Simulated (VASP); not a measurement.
A run of VASP 6.6.1 is set up as follows.

File INCAR:

```
SYSTEM = MgSe
PREC     = Accurate       ! precision mode
ENCUT    = 520            ! plane-wave cutoff, eV
EDIFF    = 1E-6           ! SCF threshold, eV
ISMEAR   = 0              ! smearing method
SIGMA    = 0.03           ! smearing width, eV
LREAL    = .FALSE.        ! projectors in reciprocal space
LASPH    = .TRUE.         ! aspherical terms in the spheres
NELM     = 120            ! most SCF steps
ALGO     = Normal         ! electronic algorithm
ISIF     = 2              ! what is computed and relaxed
LWAVE    = .FALSE.        ! write WAVECAR
LCHARG   = .FALSE.        ! write CHGCAR
GGA      = PS             ! functional
NBANDS   = 36             ! bands
GGA_COMPAT= .FALSE.
```

KPOINTS

```
Automatic mesh
0
G
  9 9 2
  0 0 0
```

File POSCAR:

```
MgSe
1.0
    4.1979968241      0.0000000000      0.0000000000
   -2.0989984619      3.6355719438      0.0000000000
    0.0000000000      0.0000000000     20.5659019434
Mg Se
6 6
Direct
    0.0000000000      0.0000000000      0.0000000000
    0.3333330000      0.6666670000      0.1666666505
    0.6666670000      0.3333330000      0.3333333010
    0.0000000000      0.0000000000      0.4999999515
    0.6666670000      0.3333330000      0.6666666020
    0.3333330000      0.6666670000      0.8333333010
    0.0000000000      0.0000000000      0.1250000121
    0.3333330000      0.6666670000      0.2916666626
    0.6666670000      0.3333330000      0.4583333131
    0.0000000000      0.0000000000      0.6249999636
    0.6666670000      0.3333330000      0.7916666141
    0.3333330000      0.6666670000      0.9583332646
```

Potentials or basis: VASP PAW PBE potentials, release 64 (Mg, Se).

Command:

```sh
$ cat potpaw_PBE.64/Mg/POTCAR potpaw_PBE.64/Se/POTCAR > POTCAR
$ mpirun -np 1 vasp_std > vasp.out
```

(1) What does it give for the band gap on the k mesh?

(2) What does it give for the pressure?

(3) Predict the largest force.

Results:

(1) 2.54 eV.

(2) 0.0 GPa.

(3) 0.049 eV/Å.

Caveat: the PAW data sets were made with another functional, which shifts forces and pressure a little.

Run time: the PBEsol single point behind this (12 atoms in its input) needed 6.6 min on one MPI rank of virtual AMD Turin. The host was shared with other jobs.
